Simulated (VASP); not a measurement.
# Cs2BN2 (P4/mmm) in VASP: further runs, part 2 of 2

VASP 6.6.1.

## (3) Single point, PBE, collinear spin, ferromagnetic start

This run uses another cell than the first one, of 32.29 Å³/atom.

INCAR

```
PREC = Accurate
ENCUT = 600
EDIFF = 1E-6
ISMEAR = 0
SIGMA = 0.1
LREAL = F
LASPH = T
NELM = 200
ALGO = Normal
ISIF = 2
LWAVE = F
LCHARG = T
ISPIN = 2
MAGMOM = 0 0 0 1 1
LORBIT = 11
GGA = PE
LELF = T
LVHAR = T
NBANDS = 28
GGA_COMPAT = F
```

KPOINTS

```
regular mesh
0
Gamma
  4 4 2
```

POSCAR

```
Cs2BN2
1.0
    4.3004892441      0.0000000000      0.0000000000
    0.0000000000      4.3004892441      0.0000000000
    0.0000000000      0.0000000000      8.7295458813
Cs B N
2 1 2
Direct
    0.0000000000      0.0000000000      0.7311667469
    0.0000000000      0.0000000000      0.2688332531
    0.5000000000      0.5000000000      0.5000000000
    0.5000000000      0.5000000000      0.3454149575
    0.5000000000      0.5000000000      0.6545850425
```

Potentials or basis: VASP PAW PBE potentials, release 64 (Cs_sv, B, N).

The run is started by

```console
$ cat potpaw_PBE.64/Cs_sv/POTCAR potpaw_PBE.64/B/POTCAR potpaw_PBE.64/N/POTCAR > POTCAR
$ mpirun -np 1 vasp_std > vasp.out
```

OUTCAR:

```text
PREC = Accurate
   ENCUT = 600
   EDIFF = 1E-6
   ISMEAR = 0
   LREAL = F
   LASPH = T
   NELM = 200
   ISIF = 2
   ISPIN = 2
   LORBIT = 11
   GGA = PE

 ion  position               nearest neighbor table
   1  0.000  0.000  0.731-
   2  0.000  0.000  0.269-
   3  0.500  0.500  0.500-   4 1.35   5 1.35
   4  0.500  0.500  0.345-   3 1.35
   5  0.500  0.500  0.655-   3 1.35

  LATTYP: Found a simple tetragonal cell.
 ALAT       =     4.3004892441
 C/A-ratio  =     2.0298959922

  Lattice vectors:

 A1 = (   4.3004892441,   0.0000000000,   0.0000000000)
 A2 = (   0.0000000000,   4.3004892441,   0.0000000000)
 A3 = (   0.0000000000,   0.0000000000,   8.7295458813)

Analysis of symmetry for initial positions (statically):
=====================================================================
 Subroutine PRICEL returns:
 Original cell was already a primitive cell.
[... 914 lines left out ...]
  Direction    XX          YY          ZZ          XY          YZ          ZX
  --------------------------------------------------------------------------------------
  -------------------------------------------------------------------------------------
  Total        0.0415358      0.0415358      0.1339759      0.0000000     -0.0000000      0.0000000
  in kB        0.4121976      0.4121976      1.3295662      0.0000000     -0.0000000      0.0000000
  external PRESSURE =       0.7179871 kB  Pullay stress =       0.0000000 kB

 VOLUME and BASIS-vectors are now :
 -----------------------------------------------------------------------------
  energy-cutoff  :      600.00
  volume of cell :      161.45
      direct lattice vectors                 reciprocal lattice vectors
     4.300489244  0.000000000  0.000000000     0.232531683  0.000000000  0.000000000
     0.000000000  4.300489244  0.000000000     0.000000000  0.232531683  0.000000000
     0.000000000  0.000000000  8.729545881     0.000000000  0.000000000  0.114553496

 POSITION                                       TOTAL-FORCE (eV/Angst)
 -----------------------------------------------------------------------------------
      0.00000      0.00000      6.38275         0.000000     -0.000000      0.009804
      0.00000      0.00000      2.34679         0.000000     -0.000000     -0.009804
      2.15024      2.15024      4.36477         0.000000     -0.000000      0.000000
      2.15024      2.15024      3.01532        -0.000000      0.000000      0.010428
      2.15024      2.15024      5.71423         0.000000      0.000000     -0.010428
 -----------------------------------------------------------------------------------
    total drift:                                0.000000      0.000000      0.000000

  FREE ENERGIE OF THE ION-ELECTRON SYSTEM (eV)
  ---------------------------------------------------
  free  energy   TOTEN  =       -26.0228137126 eV

  energy  without entropy=      -26.0039657555  energy(sigma->0) =      -26.01338973

 total charge

# of ion       s       p       d       tot
------------------------------------------
    1        1.837   4.689   0.045   6.571
    2        1.837   4.689   0.045   6.571
    3        0.813   1.461   0.000   2.275
    4        1.273   2.408   0.000   3.680
    5        1.273   2.408   0.000   3.680
--------------------------------------------------
tot          7.031  15.656   0.090  22.778

 magnetization (x)

# of ion       s       p       d       tot
------------------------------------------
    1        0.000   0.015   0.002   0.017
    2        0.000   0.015   0.002   0.017
    3       -0.009  -0.047   0.000  -0.055
    4        0.010   0.339   0.000   0.349
    5        0.010   0.339   0.000   0.349
--------------------------------------------------
tot          0.011   0.662   0.003   0.676
```

OSZICAR:

```text
N       E                     dE             d eps       ncg     rms          rms(c)
DAV:   1     0.203594809152E+03    0.20359E+03   -0.13288E+04  1344   0.101E+03
DAV:   2    -0.105884508118E+02   -0.21418E+03   -0.19947E+03  1804   0.199E+02
DAV:   3    -0.319093198931E+02   -0.21321E+02   -0.21109E+02  1696   0.664E+01
DAV:   4    -0.322184774927E+02   -0.30916E+00   -0.30857E+00  1648   0.938E+00
DAV:   5    -0.322226413528E+02   -0.41639E-02   -0.41621E-02  1704   0.101E+00    0.116E+01
DAV:   6    -0.266525940242E+02    0.55700E+01   -0.99374E+00  1716   0.204E+01    0.471E+00
DAV:   7    -0.261868200033E+02    0.46577E+00   -0.37514E+00  1680   0.841E+00    0.312E+00
DAV:   8    -0.260403227071E+02    0.14650E+00   -0.44067E-01  1640   0.327E+00    0.135E+00
DAV:   9    -0.260087705983E+02    0.31552E-01   -0.82397E-02  1820   0.151E+00    0.622E-01
DAV:  10    -0.260123792760E+02   -0.36087E-02   -0.19608E-02  1592   0.684E-01    0.373E-01
DAV:  11    -0.260181536911E+02   -0.57744E-02   -0.70837E-03  1480   0.466E-01    0.183E-01
DAV:  12    -0.260223216226E+02   -0.41679E-02   -0.43359E-03  1436   0.340E-01    0.136E-01
DAV:  13    -0.260226970609E+02   -0.37544E-03   -0.11241E-03  1516   0.175E-01    0.416E-02
DAV:  14    -0.260228062504E+02   -0.10919E-03   -0.24782E-04  1480   0.101E-01    0.325E-02
DAV:  15    -0.260228087412E+02   -0.24907E-05   -0.45846E-05  1484   0.427E-02    0.143E-02
DAV:  16    -0.260228137687E+02   -0.50275E-05   -0.18994E-05  1460   0.271E-02    0.454E-03
DAV:  17    -0.260228137126E+02    0.56084E-07   -0.29062E-06  1392   0.123E-02
   1 F= -.26022814E+02 E0= -.26013390E+02  d E =-.188480E-01  mag=     0.9999
```

stdout:

```text
POSCAR found type information on POSCAR CsB N
 POSCAR found :  3 types and       5 ions
 scaLAPACK will be used
 LDA part: xc-table for (Slater+PW92), standard interpolation
 POSCAR, INCAR and KPOINTS ok, starting setup
 FFT: planning ... GRIDC
 FFT: planning ... GRID_SOFT
 FFT: planning ... GRID
 WAVECAR not read
 entering main loop
```

Run time: 65 s. Hardware: 1 thread of Intel Xeon 6975P-C (Granite Rapids), shared host; peak memory 0.41 GiB.

What came out:

```yaml
Free_energy: -26.0228 eV
Pressure: 0.1 GPa
Largest_force: 0.010 eV/Å
Band_gap_on_the_k_mesh: zero (filled and empty bands overlap)
Net_moment: 1.00 μB per cell
Site_moments: Cs +0.02; B -0.06; N +0.35 μB
Valence_electrons_inside_the_program's_atomic_spheres: Cs 6.57; B 2.27; N 3.68
```

Forces on the atoms (eV/Å):
```
Cs   0.000  0.000  0.010
Cs   0.000  0.000 -0.010
B    0.000  0.000  0.000
N    0.000  0.000  0.010
N    0.000  0.000 -0.010
```

Levels at points of the mesh, in eV from the Fermi level:
Spin up:
| k point | band 14 | band 15 | band 16 | band 17 | band 18 | band 19 |
| --- | --- | --- | --- | --- | --- | --- |
| (0.00, 0.00, 0.00) | -2.48 | -0.49 | -0.49 | 1.07 | 3.38 | 4.08 |
| (0.50, 0.00, 0.00) | -2.45 | -1.20 | -0.99 | 2.53 | 2.56 | 3.98 |
| (0.50, 0.50, 0.00) | -2.71 | -0.50 | -0.50 | 3.30 | 3.36 | 3.36 |
| (0.00, 0.00, 0.50) | -2.48 | -0.49 | -0.49 | 1.76 | 3.03 | 3.54 |
| (0.50, 0.00, 0.50) | -2.46 | -1.22 | -1.00 | 2.75 | 3.22 | 3.91 |
| (0.50, 0.50, 0.50) | -2.70 | -0.51 | -0.51 | 3.78 | 3.78 | 4.36 |
Spin down:
| k point | band 11 | band 12 | band 13 | band 14 | band 15 | band 16 | band 17 | band 18 | band 19 | band 20 |
| --- | --- | --- | --- | --- | --- | --- | --- | --- | --- | --- |
| (0.00, 0.00, 0.00) | -3.44 | -2.54 | -1.98 | -1.98 | 0.35 | 0.35 | 1.10 | 3.41 | 4.11 | 4.46 |
| (0.50, 0.00, 0.00) | -3.17 | -2.72 | -2.32 | -2.17 | -0.48 | -0.21 | 2.56 | 2.62 | 3.97 | 4.82 |
| (0.50, 0.50, 0.00) | -3.37 | -2.51 | -2.29 | -2.29 | 0.30 | 0.30 | 3.30 | 3.45 | 3.45 | 4.73 |
| (0.00, 0.00, 0.50) | -3.42 | -2.58 | -1.97 | -1.97 | 0.34 | 0.34 | 1.81 | 3.06 | 3.56 | 3.87 |
| (0.50, 0.00, 0.50) | -3.16 | -2.69 | -2.32 | -2.19 | -0.51 | -0.22 | 2.79 | 3.27 | 3.93 | 3.98 |
| (0.50, 0.50, 0.50) | -3.35 | -2.54 | -2.28 | -2.28 | 0.28 | 0.28 | 3.81 | 3.81 | 4.55 | 4.55 |

Caveat: the k points lie up to 0.37 Å⁻¹ apart, too coarse for converged energies and pressures of a metal; spin-orbit coupling is left out, which moves the levels of the heavy elements.

## (4) Relaxation of cell and atoms, PBE, collinear spin, ferromagnetic start

INCAR

```
  PREC = Accurate
  ENCUT = 600
  EDIFF = 1E-7
  ISMEAR = 0
  SIGMA = 0.1
  LREAL = False
  LASPH = True
  NELM = 200
  ALGO = Normal
  ISIF = 3
  LWAVE = False
  LCHARG = False
  ISPIN = 2
  MAGMOM = 0 0 0 1 1
  LORBIT = 11
  GGA = PE
  IBRION = 2
  NSW = 90
  EDIFFG = -0.04
  GGA_COMPAT = False
  NELMIN = 4
```

KPOINTS is that of step 3.

POSCAR

```
Cs2BN2
1.0
    4.4124358600      0.0000000000      0.0000000000
    0.0000000000      4.4124358600      0.0000000000
    0.0000000000      0.0000000000      8.2092864800
Cs B N
2 1 2
Direct
    0.0000000000      0.0000000000      0.7533951000
    0.0000000000      0.0000000000      0.2466049000
    0.5000000000      0.5000000000      0.5000000000
    0.5000000000      0.5000000000      0.3216734300
    0.5000000000      0.5000000000      0.6783265700
```

The run is started by

```console
$ cat potpaw_PBE.64/Cs_sv/POTCAR potpaw_PBE.64/B/POTCAR potpaw_PBE.64/N/POTCAR > POTCAR
$ mpirun -np 1 vasp_std > vasp.out
```

Wall time 21 min (1 thread of Intel Xeon 6975P-C (Granite Rapids), shared host); peak memory 0.42 GiB.

It converged, with:

| Property | Result |
| --- | --- |
| Free energy | -26.0256 eV |
| Relaxed volume | 34.46 Å³/atom |
| Relaxed cell | a = 4.312 Å, b = 4.312 Å, c = 9.268 Å, α = 90.00°, β = 90.00°, γ = 90.00° |
| Space group after relaxing (to 0.1 Å) | P4/mmm (No. 123) |
| Pressure after relaxing | -0.1 GPa |
| Largest force after relaxing | 0.027 eV/Å |
| Band gap on the k mesh | zero (filled and empty bands overlap) |
| Net moment | 1.00 μB per cell |
| Site moments | Cs +0.02; B -0.06; N +0.35 μB |
| Valence electrons inside the program's atomic spheres | Cs 6.57; B 2.27; N 3.68 |

Forces on the atoms (eV/Å):
```
Cs   0.000  0.000 -0.027
Cs   0.000  0.000  0.027
B    0.000  0.000  0.000
N    0.000  0.000 -0.009
N    0.000  0.000  0.009
```

Final structure:
```
Cs B N
1.0
     4.31176    0.00000    0.00000
     0.00000    4.31176    0.00000
     0.00000    0.00000    9.26787
Cs B N
2 1 2
Cartesian
  0.0000 0.0000 6.6727
  0.0000 0.0000 2.5952
  2.1559 2.1559 4.6339
  2.1559 2.1559 3.2842
  2.1559 2.1559 5.9836
```

Levels at points of the mesh, in eV from the Fermi level:
Spin up:
```tsv
k point	band 14	band 15	band 16	band 17	band 18	band 19
(0.00, 0.00, 0.00)	-2.48	-0.50	-0.50	0.88	3.41	4.00
(0.50, 0.00, 0.00)	-2.45	-1.19	-0.98	2.43	2.47	3.95
(0.50, 0.50, 0.00)	-2.72	-0.52	-0.52	3.30	3.40	3.40
(0.00, 0.00, 0.50)	-2.48	-0.50	-0.50	1.40	2.77	3.50
(0.50, 0.00, 0.50)	-2.46	-1.20	-0.98	2.64	2.92	3.75
(0.50, 0.50, 0.50)	-2.71	-0.53	-0.53	3.77	3.77	4.25
```
Spin down:
| k point | band 13 | band 14 | band 15 | band 16 | band 17 | band 18 |
| --- | --- | --- | --- | --- | --- | --- |
| (0.00, 0.00, 0.00) | -1.98 | -1.98 | 0.34 | 0.34 | 0.91 | 3.44 |
| (0.50, 0.00, 0.00) | -2.31 | -2.18 | -0.47 | -0.20 | 2.49 | 2.50 |
| (0.50, 0.50, 0.00) | -2.30 | -2.30 | 0.28 | 0.28 | 3.30 | 3.49 |
| (0.00, 0.00, 0.50) | -1.98 | -1.98 | 0.34 | 0.34 | 1.44 | 2.80 |
| (0.50, 0.00, 0.50) | -2.31 | -2.19 | -0.49 | -0.20 | 2.68 | 2.96 |
| (0.50, 0.50, 0.50) | -2.29 | -2.29 | 0.27 | 0.27 | 3.80 | 3.80 |

Caveat: the k points lie up to 0.36 Å⁻¹ apart in the final cell, too coarse for converged energies and pressures of a metal; spin-orbit coupling is left out, which moves the levels of the heavy elements.

## (5) Single point, PBE, collinear spin, ferromagnetic start

This run uses another cell than the first one, of 34.38 Å³/atom.

INCAR

```
PREC = Accurate
ENCUT = 600
EDIFF = 1E-6
ISMEAR = 0
SIGMA = 0.1
LREAL = F
LASPH = T
NELM = 200
ALGO = Normal
ISIF = 2
LWAVE = F
LCHARG = F
ISPIN = 2
MAGMOM = 0 0 0 0.26 0.26
LORBIT = 11
GGA = PE
NBANDS = 28
GGA_COMPAT = F
```

KPOINTS

```
regular mesh
0
Gamma
  10 10 4
```

POSCAR

```
Cs2BN2
1.0
    4.2965756676      0.0000000000      0.0000000000
    0.0000000000      4.2965756676      0.0000000000
    0.0000000000      0.0000000000      9.3111682424
Cs B N
2 1 2
Direct
    0.0000000000      0.0000000000      0.7161759926
    0.0000000000      0.0000000000      0.2838240074
    0.5000000000      0.5000000000      0.5000000000
    0.5000000000      0.5000000000      0.3550616235
    0.5000000000      0.5000000000      0.6449383765
```

The run is started by

```console
$ cat potpaw_PBE.64/Cs_sv/POTCAR potpaw_PBE.64/B/POTCAR potpaw_PBE.64/N/POTCAR > POTCAR
$ mpirun -np 1 vasp_std > vasp.out
```

It took 19 min on 1 thread of AMD EPYC (Zen 3), shared host; peak memory 0.73 GiB.

It converged, with:

- Free energy: -26.0428 eV
- Pressure: 0.0 GPa
- Largest force: 0.011 eV/Å
- Band gap on the k mesh: zero (filled and empty bands overlap)
- Net moment: 1.00 μB per cell
- Site moments: Cs +0.02; B -0.06; N +0.35 μB
- Valence electrons inside the program's atomic spheres: Cs 6.57; B 2.27; N 3.68

Forces in eV/Å, atoms in the order of the input:
```
Cs   0.000  0.000  0.011
Cs   0.000  0.000 -0.011
B    0.000  0.000  0.000
N    0.000  0.000  0.003
N    0.000  0.000 -0.003
```

Levels at points of the mesh, in eV from the Fermi level:
Spin up:
```
           k point  band 13  band 14  band 15  band 16  band 17  band 18  band 19  band 20
(0.00, 0.00, 0.00)    -2.49    -2.49    -0.50    -0.50     0.90     3.41     4.02     4.13
(0.50, 0.00, 0.00)    -2.86    -2.47    -1.21    -1.01     2.46     2.51     4.00     4.68
(0.50, 0.50, 0.00)    -2.71    -2.71    -0.51    -0.51     3.35     3.42     3.42     4.64
(0.00, 0.00, 0.50)    -2.49    -2.49    -0.50    -0.50     1.41     2.77     3.49     3.89
(0.50, 0.00, 0.50)    -2.86    -2.47    -1.23    -1.01     2.70     2.95     3.73     3.83
(0.50, 0.50, 0.50)    -2.71    -2.71    -0.52    -0.52     3.84     3.84     4.18     4.18
```
Spin down:
```
           k point  band 11  band 12  band 13  band 14  band 15  band 16  band 17  band 18  band 19  band 20
(0.00, 0.00, 0.00)    -3.45    -2.57    -1.99    -1.99     0.34     0.34     0.92     3.44     4.05     4.17
(0.50, 0.00, 0.00)    -3.18    -2.73    -2.34    -2.19    -0.50    -0.23     2.51     2.54     3.99     4.70
(0.50, 0.50, 0.00)    -3.38    -2.54    -2.29    -2.29     0.29     0.29     3.35     3.51     3.51     4.70
(0.00, 0.00, 0.50)    -3.44    -2.59    -1.98    -1.98     0.33     0.33     1.45     2.80     3.52     3.93
(0.50, 0.00, 0.50)    -3.18    -2.71    -2.34    -2.20    -0.52    -0.23     2.72     2.99     3.75     3.88
(0.50, 0.50, 0.50)    -3.37    -2.55    -2.29    -2.29     0.28     0.28     3.86     3.86     4.36     4.36
```

Caveat: spin-orbit coupling is left out, which moves the levels of the heavy elements.

## (6) The runs side by side

```tsv
task	cell	k mesh	gap on the mesh (eV)	pressure (GPa)	moment (μB)	largest force (eV/Å)
single point	a = 4.412, b = 4.412, c = 8.209 Å, 5 atoms, atomic positions A	4 × 4 × 2	none	-4.6	1.00	4.09
single point	a = 4.300, b = 4.300, c = 8.730 Å, 5 atoms, atomic positions B	4 × 4 × 2	none	0.1	1.00	0.01
relaxation of cell and atoms	relaxed from a = 4.412, b = 4.412, c = 8.209 Å, 5 atoms, atomic positions A	4 × 4 × 2	none	-0.1	1.00	0.03
single point	a = 4.297, b = 4.297, c = 9.311 Å, 5 atoms, atomic positions C	10 × 10 × 4	none	0.0	1.00	0.01
```

Alike in all rows: level PBE; potentials or basis VASP PAW PBE potentials, release 64 (Cs_sv, B, N); spin collinear, ferromagnetic start; cutoff (eV) 600; smearing gaussian 0.1 eV.

Caveats: some runs use coarse meshes; spin-orbit coupling is left out, which moves the levels of the heavy elements; forces of over 1 eV/Å act on the atoms, so gaps and moduli don't describe the material at rest (at least some runs).

Total energies depend on the potentials used, so only differences within one code and one set of settings carry meaning.
